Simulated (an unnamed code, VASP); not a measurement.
ZnGeP2 in VASP and in the unnamed code

```
Ge Zn P
1.0
     0.00000    5.53566    0.00000
     5.53566    0.00000    0.00000
     2.76783    2.76783   -5.45455
Ge Zn P
2 2 4
Direct
  0.50000 0.50000 0.00000
  0.25000 0.75000 0.50000
  0.00000 0.00000 0.00000
  0.75000 0.25000 0.50000
  0.37500 0.38900 0.75000
  0.61100 0.12500 0.25000
  0.87500 0.86100 0.75000
  0.13900 0.62500 0.25000
```

Alike in both runs: task single point; functional r2SCAN; k mesh 5 × 5 × 5; occupations fermi-dirac, width 0.0888 eV; no spin polarisation.

|  | VASP | unnamed code |
| --- | --- | --- |
| version | VASP 6.6.1 | unnamed code |
| potentials or method | VASP PAW PBE potentials, release 64 (Ge_d, Zn, P) | PAW plane waves |
| plane-wave cutoff (eV) | 550 | 500 |
| valence electrons in the cell | 72 | 72 |

|  | VASP | unnamed code | unnamed code less VASP |
| --- | --- | --- | --- |
| pressure (GPa) | -3.4 | -3.3 | +0.06 |
| traceless stress, the component that is largest in VASP (GPa) | -0.35 | -0.33 | +0.013 |
| rms of the force components (eV/Å) | 0.200 | 0.205 | +0.0049 |

VASP's potentials were made for PBE, not for r2SCAN. Atom by atom the forces differ by 0.005 eV/Å (rms over components). With one functional, cell and mesh, what is left measures potentials, basis and numerics.
